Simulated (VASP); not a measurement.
# RaSi3 (Pm-3m) in VASP: single point with PBEsol

Aim: the single point of RaSi3 with PBEsol.

Everything below comes from runs of VASP 6.6.1. Logs are shortened: lines on timing, memory, paths and dates and some standing lists are left out, and cuts for length are marked.

## 1. The cell of the first run

Symmetry: Pm-3m, No. 221, cubic system. The conventional cell has a = 4.546 Å, b = 4.546 Å, c = 4.546 Å, α = 90.00°, β = 90.00°, γ = 90.00°. Ra (site symmetry m-3m) has 12 Si at 3.21 Å within 4.2 Å. Within 4.2 Å of Si (site symmetry 4/mmm) lie 4 Ra at 3.21 Å and 8 Si at 3.21 Å.

## 2. Single point, PBEsol

File POSCAR:

```
RaSi3
1.0
    4.5459634799      0.0000000000      0.0000000000
    0.0000000000      4.5459634799      0.0000000000
    0.0000000000      0.0000000000      4.5459634799
Ra Si
1 3
Direct
    0.0000000000      0.0000000000      0.0000000000
    0.0000000000      0.5000000000      0.5000000000
    0.5000000000      0.5000000000      0.0000000000
    0.5000000000      0.0000000000      0.5000000000
```

File INCAR.step1:

```
ALGO = Normal
EDIFF = 1E-7
ENCUT = 520
GGA = PS
ISIF = 2
ISMEAR = 0
LASPH = T
LCHARG = T
LREAL = F
LWAVE = F
NBANDS = 19
NELM = 100
PREC = Accurate
SIGMA = 0.05
```

File KPOINTS.step1:

```
k-points
0
Gamma
  8 8 8
```

File INCAR.step2:

```
ALGO = Normal
EDIFF = 1E-7
ENCUT = 520
GGA = PS
ICHARG = 11
ISIF = 2
ISMEAR = -5
LASPH = T
LCHARG = F
LORBIT = 11
LREAL = F
LWAVE = F
NEDOS = 1001
NELM = 100
PREC = Accurate
SIGMA = 0.05
```

File KPOINTS.step2:

```
k-points
0
Gamma
  12 12 12
```

Potentials or basis: VASP PAW PBE potentials, release 64 (Ra_sv, Si).

Launch:

```
cat potpaw_PBE.64/Ra_sv/POTCAR potpaw_PBE.64/Si/POTCAR > POTCAR
cp INCAR.step1 INCAR
cp KPOINTS.step1 KPOINTS
mpirun -np 1 vasp_std > vasp.out
cp INCAR.step2 INCAR
cp KPOINTS.step2 KPOINTS
mpirun -np 1 vasp_std > vasp.out
```

OUTCAR:

```text
EDIFF = 1E-7
   ENCUT = 520
   GGA = PS
   ICHARG = 11
   ISIF = 2
   ISMEAR = -5
   LASPH = T
   LORBIT = 11
   LREAL = F
   NELM = 100
   PREC = Accurate

 ion  position               nearest neighbor table
   1  0.000  0.000  0.000-   2 3.21   3 3.21   4 3.21   2 3.21   4 3.21   2 3.21   3 3.21   2 3.21
                             3 3.21   4 3.21   4 3.21   3 3.21
   2  0.000  0.500  0.500-   1 3.21   1 3.21   1 3.21   1 3.21
   3  0.500  0.500  0.000-   1 3.21   1 3.21   1 3.21   1 3.21
   4  0.500  0.000  0.500-   1 3.21   1 3.21   1 3.21   1 3.21

  LATTYP: Found a simple cubic cell.
 ALAT       =     4.5459634799

  Lattice vectors:

 A1 = (   4.5459634799,   0.0000000000,   0.0000000000)
 A2 = (   0.0000000000,   4.5459634799,   0.0000000000)
 A3 = (   0.0000000000,   0.0000000000,   4.5459634799)

Analysis of symmetry for initial positions (statically):
=====================================================================
 Subroutine PRICEL returns:
 Original cell was already a primitive cell.

 Routine SETGRP: Setting up the symmetry group for a
 simple cubic supercell.

 Subroutine GETGRP returns: Found 48 space group operations
 (whereof 48 operations were pure point group operations)
 out of a pool of 48 trial point group operations.

The static configuration has the point symmetry O_h .

Analysis of symmetry for dynamics (positions and initial velocities):
=====================================================================
 Subroutine PRICEL returns:
 Original cell was already a primitive cell.

 Routine SETGRP: Setting up the symmetry group for a
 simple cubic supercell.

 Subroutine GETGRP returns: Found 48 space group operations
 (whereof 48 operations were pure point group operations)
 out of a pool of 48 trial point group operations.

The dynamic configuration has the point symmetry O_h .

 Subroutine INISYM returns: Found 48 space group operations
 (whereof 48 operations are pure point group operations),
 and found     1 'primitive' translations

----------------------------------------------------------------------------------------

                                     Primitive cell

  volume of cell :      93.9459

  direct lattice vectors                    reciprocal lattice vectors
     4.545963480  0.000000000  0.000000000     0.219975370  0.000000000  0.000000000
     0.000000000  4.545963480  0.000000000     0.000000000  0.219975370  0.000000000
     0.000000000  0.000000000  4.545963480     0.000000000  0.000000000  0.219975370

  length of vectors
     4.545963480  4.545963480  4.545963480     0.219975370  0.219975370  0.219975370

  position of ions in fractional coordinates (direct lattice)
     0.000000000  0.000000000  0.000000000
     0.000000000  0.500000000  0.500000000
     0.500000000  0.500000000  0.000000000
     0.500000000  0.000000000  0.500000000

  ion indices of the primitive-cell ions
   primitive index   ion index
                 1           1
                 2           2
                 3           3
                 4           4

----------------------------------------------------------------------------------------

 KPOINTS: k-points

Automatic generation of k-mesh.
 Grid dimensions read from file:
 generate k-points for:   12   12   12

 Generating k-lattice:

  Cartesian coordinates                     Fractional coordinates (reciprocal lattice)
     0.018331281  0.000000000  0.000000000     0.083333333  0.000000000  0.000000000
     0.000000000  0.018331281  0.000000000     0.000000000  0.083333333  0.000000000
     0.000000000  0.000000000  0.018331281     0.000000000  0.000000000  0.083333333

  Length of vectors
     0.018331281  0.018331281  0.018331281

  Shift w.r.t. Gamma in fractional coordinates (k-lattice)
     0.000000000  0.000000000  0.000000000

 TETIRR: Found    854 inequivalent tetrahedra from    10368

 Subroutine IBZKPT returns following result:
 ===========================================

 Found     84 irreducible k-points:

 Following reciprocal coordinates:
            Coordinates               Weight
  0.000000  0.000000  0.000000      1.000000
  0.083333  0.000000  0.000000      6.000000
  0.166667  0.000000  0.000000      6.000000
  0.250000  0.000000  0.000000      6.000000
  0.333333  0.000000  0.000000      6.000000
  0.416667  0.000000  0.000000      6.000000
[... 16 lines left out ...]
  0.333333  0.333333  0.000000     12.000000
  0.416667  0.333333  0.000000     24.000000
 [... further k-points ...]
   k-points           NKPTS =     84   k-points in BZ     NKDIM =     84   number of bands    NBANDS=     15
   number of dos      NEDOS =   1001   number of ions     NIONS =      4
   total plane-waves  NPLWV =  46656
   dimension x,y,z NGX =    36 NGY =   36 NGZ =   36
   dimension x,y,z NGXF=    72 NGYF=   72 NGZF=   72
   ions per type =               1   3
   NGX,Y,Z   is equivalent  to a cutoff of  13.17, 13.17, 13.17 a.u.
   NGXF,Y,Z  is equivalent  to a cutoff of  26.33, 26.33, 26.33 a.u.
 SYSTEM =  unknown system
   PREC   = accura    normal or accurate (medium, high low for compatibility)
   ISTART =      0    job   : 0-new  1-cont  2-samecut
   ICHARG =     11    charge: 1-file 2-atom 10-const
   ISPIN  =      1    spin polarized calculation?
   LNONCOLLINEAR =      F non collinear calculations
   LSORBIT =      F    spin-orbit coupling
   LASPH  =      T    aspherical Exc in radial PAW
   ENCUT  =  520.0 eV  38.22 Ry    6.18 a.u.   8.45  8.45  8.45*2*pi/ulx,y,z
   NELM   =    100;   NELMIN=  2; NELMDL=  0     # of ELM steps
   EDIFF  = 0.1E-06   stopping-criterion for ELM
   LREAL  =      F    real-space projection
   EDIFFG = 0.1E-05   stopping-criterion for IOM
   NSW    =      0    number of steps for IOM
   IBRION =     -1    ionic relax: 0-MD 1-quasi-New 2-CG
   NFREE  =      0    steps in history (QN), initial steepest desc. (CG)
   ISIF   =      2    stress and relaxation
   ISYM   =      2    0-nonsym 1-usesym 2-fastsym
   POTIM  = 0.5000    time-step for ionic-motion
   TEBEG  =    0.0;   TEEND  =   0.0 temperature during run
   PSTRESS=    0.0 pullay stress
   NELECT =      22.0000    total number of electrons
   NUPDOWN=      -1.0000    fix difference up-down
   EMIN   =  10.00;   EMAX   =-10.00  energy-range for DOS
   EFERMI =   0.00;   METHOD = LEGACY
   ISMEAR =    -5;   SIGMA  =   0.05  broadening in eV -4-tet -1-fermi 0-gaus
   EFERMI_NEDOS =   21; number of points for ismear=-14 and -15
   IALGO  =     38    algorithm
   IMIX   =      4    mixing-type and parameters
     AMIX     =   0.40;   BMIX     =  1.00
     AMIX_MAG =   1.60;   BMIX_MAG =  1.00
  volume/ion in A,a.u.               =      23.49       158.49
  Fermi-wavevector in a.u.,A,eV,Ry     =   1.009074  1.906874 13.853871  1.018231
  Thomas-Fermi vector in A             =   2.141980
   LORBIT       =     11    0 simple, 1 ext, 2 COOP (PROOUT), +10 PAW based schemes
   GGA     = PS    functional components
   LHFCALC =     F    Hartree Fock is set to
   AEXX    =    0.0000 exact exchange contribution
   IVDW    =     0    specifies the selected vdW correction
   LEPSILON=     F    determine dielectric tensor
   LRPA    =     F    only Hartree local field effects (RPA)
 non-spin polarized calculation
 Fermi weights with tetrahedron method with Bloechl corrections
  energy-cutoff  :      520.00
  volume of cell :       93.95
 maximum number of plane-waves:      2560
 NGX is ok and might be reduce to    36

 number of electron      22.0000003 magnetization

 Free energy of the ion-electron system (eV)
  ---------------------------------------------------
  ext. energy  EPLUGINS =         0.00000000
  ---------------------------------------------------
  free energy    TOTEN  =       -16.81882045 eV

  energy without entropy =      -16.81882045  energy(sigma->0) =      -16.81882045

 E-fermi :   5.8420     XC(G=0): -10.1781

 val. band max:        5.9335521898   @ k =   0.4167   0.0000   0.0000
 cond. band min:       5.6345760102   @ k =   0.5000   0.5000   0.0000
 fundamental gap:     -0.2989761796
 Fermi energy:         5.8419602433

 k-point     1 :       0.0000    0.0000    0.0000
  band No.  band energies     occupation
      1     -22.5342      2.00000
      2      -4.7524      2.00000
      3      -4.7524      2.00000
      4      -4.7524      2.00000
      5      -3.8703      2.00000
      6       0.6393      2.00000
      7       0.6393      2.00000
      8       4.2677      2.00000
      9       4.2677      2.00000
     10       4.2677      2.00000
     11       7.0796      0.00000
     12       7.0796      0.00000
     13       7.0796      0.00000
     14       8.7706      0.00000
     15       9.0473      0.00000

 k-point     2 :       0.0833    0.0000    0.0000
  band No.  band energies     occupation
      1     -22.5330      2.00000
      2      -4.9368      2.00000
      3      -4.7442      2.00000
      4      -4.7442      2.00000
      5      -3.6688      2.00000
      6       0.6057      2.00000
      7       0.6711      2.00000
      8       4.2316      2.00000
      9       4.2316      2.00000
     10       4.2639      2.00000
     11       6.7135     -0.11169
     12       6.8903      0.00000
     13       6.8903      0.00000
     14       8.9689      0.00000
     15       9.1036      0.00000

 k-point     3 :       0.1667    0.0000    0.0000
  band No.  band energies     occupation
      1     -22.5297      2.00000
      2      -5.2696      2.00000
      3      -4.7215      2.00000
      4      -4.7215      2.00000
      5      -3.2773      2.00000
      6       0.4722      2.00000
      7       0.7629      2.00000
      8       4.1203      2.00000
      9       4.1203      2.00000
     10       4.3434      2.00000
     11       6.0328      0.61130
     12       6.5870     -0.00130
     13       6.5870      0.00000
     14       9.2014      0.00000
     15       9.2344      0.00000

 k-point     4 :       0.2500    0.0000    0.0000
  band No.  band energies     occupation
      1     -22.5251      2.00000
      2      -5.5861      2.00000
      3      -4.6901      2.00000
      4      -4.6901      2.00000
      5      -2.8428      2.00000
      6       0.1962      2.00000
      7       0.9028      2.00000
      8       3.9452      2.00000
      9       3.9452      2.00000
     10       4.6453      2.00000
     11       5.3599      2.05581
     12       6.3989     -0.00264
     13       6.3989      0.00000
     14       9.1177      0.00000
     15       9.3859      0.00000
[... 307 lines left out ...]
 k-point    22 :       0.5000    0.2500    0.0000
  band No.  band energies     occupation
      1     -22.5075      2.00000
      2      -5.8481      2.00000
      3      -5.1946      2.00000
      4      -4.5714      2.00000
      5      -1.2449      2.00000
      6      -0.8256      2.00000
      7       0.4470      2.00000
      8       3.6009      2.00000
      9       3.9445      2.00000
     10       4.8224      2.00000
     11       5.4214      2.00000
     12       5.8148      0.11769
     13       6.9434      0.00000
     14       7.2016      0.00000
     15       8.5156      0.00000

 k-point    23 :       0.3333    0.3333    0.0000
  band No.  band energies     occupation
      1     -22.5076      2.00000
      2      -5.6350      2.00000
      3      -5.4201      2.00000
      4      -4.5731      2.00000
      5      -1.5577      2.00000
      6      -0.3730      2.00000
      7       0.3486      2.00000
      8       3.4199      2.00000
      9       4.1656      2.00000
     10       4.5975      2.00000
     11       5.1215      2.00000
     12       6.8180      0.00000
     13       6.9180      0.00000
     14       7.1597      0.00000
     15       7.6367      0.00000

 k-point    24 :       0.4167    0.3333    0.0000
  band No.  band energies     occupation
      1     -22.5044      2.00000
      2      -5.6955      2.00000
      3      -5.4308      2.00000
      4      -4.5517      2.00000
      5      -1.5135      2.00000
      6      -0.3757      2.00000
      7       0.3228      2.00000
      8       3.1088      2.00000
      9       4.2298      2.00000
     10       4.9325      2.00000
     11       5.0554      2.00000
     12       6.5082     -0.00053
     13       6.6991      0.00000
     14       6.9850      0.00000
     15       8.3815      0.00000

 [... further k-points ...]
[... 5 lines left out ...]
  --------------------------------------------------------------------------------------
  -------------------------------------------------------------------------------------
  Total        0.0424974      0.0424974      0.0424974      0.0000000      0.0000000      0.0000000
  in kB        0.7247621      0.7247621      0.7247621      0.0000000      0.0000000      0.0000000
  external PRESSURE =       0.7247621 kB  Pullay stress =       0.0000000 kB

 VOLUME and BASIS-vectors are now :
 -----------------------------------------------------------------------------
  energy-cutoff  :      520.00
  volume of cell :       93.95
      direct lattice vectors                 reciprocal lattice vectors
     4.545963480  0.000000000  0.000000000     0.219975370  0.000000000  0.000000000
     0.000000000  4.545963480  0.000000000     0.000000000  0.219975370  0.000000000
     0.000000000  0.000000000  4.545963480     0.000000000  0.000000000  0.219975370

 POSITION                                       TOTAL-FORCE (eV/Angst)
 -----------------------------------------------------------------------------------
      0.00000      0.00000      0.00000         0.000000      0.000000      0.000000
      0.00000      2.27298      2.27298         0.000000      0.000000      0.000000
      2.27298      2.27298      0.00000         0.000000      0.000000      0.000000
      2.27298      0.00000      2.27298         0.000000      0.000000      0.000000
 -----------------------------------------------------------------------------------
    total drift:                               -0.000000     -0.000000      0.000000

  FREE ENERGIE OF THE ION-ELECTRON SYSTEM (eV)
  ---------------------------------------------------
  free  energy   TOTEN  =       -16.8188204513 eV

  energy  without entropy=      -16.8188204513  energy(sigma->0) =      -16.81882045

 total charge

# of ion       s       p       d       f       tot
--------------------------------------------------
    1        1.997   5.235   0.455   0.066   7.753
    2        0.878   0.647   0.000   0.000   1.525
    3        0.878   0.647   0.000   0.000   1.525
    4        0.878   0.647   0.000   0.000   1.525
--------------------------------------------------
tot          4.630   7.176   0.455   0.066  12.326
```

It took 63 s on 1 thread of Intel Xeon Platinum 8559C (Emerald Rapids), shared host; peak memory 0.29 GiB.

Results:

- Valence electrons inside the program's atomic spheres: Ra 7.75; Si 1.52

Levels at points of the mesh, in eV from the Fermi level:
```csv
k point,band 8,band 9,band 10,band 11,band 12,band 13,band 14,band 15
"(0.00, 0.00, 0.00)",-1.57,-1.57,-1.57,1.24,1.24,1.24,2.93,3.21
"(0.50, 0.00, 0.00)",-2.28,-2.28,-1.57,0.54,0.54,0.87,1.00,3.14
"(0.50, 0.50, 0.00)",-3.58,-1.06,-1.06,-0.64,-0.21,1.26,1.26,3.71
"(0.50, 0.50, 0.50)",-4.30,-0.73,-0.73,-0.73,3.87,4.23,4.23,4.23
```

Caveat: the PAW data sets were made with another functional, which shifts forces and pressure a little; spin-orbit coupling is left out, which moves the levels of the heavy elements.
